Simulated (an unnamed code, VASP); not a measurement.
**Pd in VASP and in the unnamed code**

File INCAR:

```
SYSTEM = Pd
PREC = Accurate
ENCUT = 520
EDIFF = 1E-7
ISMEAR = -1
SIGMA = 0.05
LREAL = .FALSE.
LASPH = .TRUE.
NELM = 150
ALGO = Normal
ISIF = 2
LWAVE = .FALSE.
LCHARG = .FALSE.
ISPIN = 2
MAGMOM = 0.5
LORBIT = 11
LMAXMIX = 4
GGA = RP
NBANDS = 15
```

Contents of KPOINTS:

```
regular mesh
0
G
  16 16 16
  0 0 0
```

Contents of POSCAR:

```
Pd
1.0
   -1.5844953481      1.5844953481      1.5844953481
    1.5844953481     -1.5844953481      1.5844953481
    1.5844953481      1.5844953481     -1.5844953481
Pd
1
Direct
    0.0000000000      0.0000000000      0.0000000000
```

Input for the unnamed code:

```yaml
crystal:
  lattice:
    - [-1.5844953481, 1.5844953481, 1.5844953481]
    - [1.5844953481, -1.5844953481, 1.5844953481]
    - [1.5844953481, 1.5844953481, -1.5844953481]
  atoms:
    - { symbol: Pd, position: [0.0, 0.0, 0.0], spin: 0.5 }
hamiltonian:
  xc: rpbe
  pseudopotentials:
    kind: paw
    paw:
      Pd: "pseudopotentials/Pd.paw"
basis:
  ecutwfc: 420
  fft_grid_basis: typed
kpoints:
  mp_grid: { grid: [16, 16, 16], shift: [0, 0, 0] }
magnetization:
  spin_polarized: true
scf:
  occupations: { method: fermi_dirac, width: 0.05 }
  lower_state_search: "off"
output:
  stress: true
```

Alike in both runs: task single point; functional RPBE; k mesh 16 × 16 × 16; occupations fermi-dirac, width 0.05 eV; collinear spin.

|  | VASP | unnamed code |
| --- | --- | --- |
| version | VASP 6.6.1 | unnamed code |
| potentials or method | VASP PAW PBE potentials, release 64 (Pd) | plane waves (420 eV) with PAW, scalar-relativistic |
| plane-wave cutoff (eV) | 520 | 420 |
| valence electrons in the cell | 10 | 18 |

|  | VASP | unnamed code | unnamed code less VASP |
| --- | --- | --- | --- |
| pressure (GPa) | -0.2 | 0.0 | +0.23 |
| net moment per atom (μB) | 0.00 | 0.00 | 0.000 |

VASP's potentials were made for PBE, not for RPBE. VASP's potentials hold 10 valence electrons a cell and the unnamed code's 18, so a difference there can come from the potentials and not from the codes. The unnamed code's warnings: seeded moment not kept.
